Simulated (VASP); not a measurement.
TePb:

```xyz
4
Lattice="5.4984 0.0000 0.0000 -2.7492 4.7618 0.0000 0.0000 0.0000 6.5754" Properties=species:S:1:pos:R:3 pbc="T T T"
Pb    0.0000    3.1745   -0.4079
Pb    2.7492    1.5873    2.8797
Te    0.0000    3.1745    2.8737
Te    2.7492    1.5873    6.1614
```

Base run:

- Program: VASP 6.6.1
- Functional: PBE
- Potentials or basis: VASP PAW PBE potentials, release 64 (Pb_d, Te)
- Cutoff: 520 eV
- k mesh: 6 × 6 × 4
- Occupations: gaussian, width 0.01 eV
- Spin: no spin polarisation

Its results: band gap on the k mesh 1.13 eV; pressure 0.5 GPa.

Task: The run is repeated on the same cell with these changes: functional from PBE to r2SCAN; further incar settings from ALGO = Normal; EDIFF = 1e-07; NBANDS = 28 to ALGO = Normal; EDIFF = 1e-06; NBANDS = 28. What comes out?

Result: Band gap on the k mesh 1.38 eV; pressure 0.0 GPa.

Caveats: the structure was generated, so it needn't be the stable form of TePb; spin-orbit coupling is left out, which moves the levels of the heavy elements; the PAW data sets were made with another functional, which shifts forces and pressure a little (at least some runs).

A k mesh can miss the band edges.

Wall time of the runs with 4 atoms in the input: PBE single point, 77 s; r2SCAN single point, 3.7 min. They ran on one MPI rank of Intel Xeon Platinum 8488C (Sapphire Rapids). Launch command: `mpirun -np 1 vasp_std > vasp.out`. This isn't a like-for-like benchmark. The hosts were shared with other jobs.
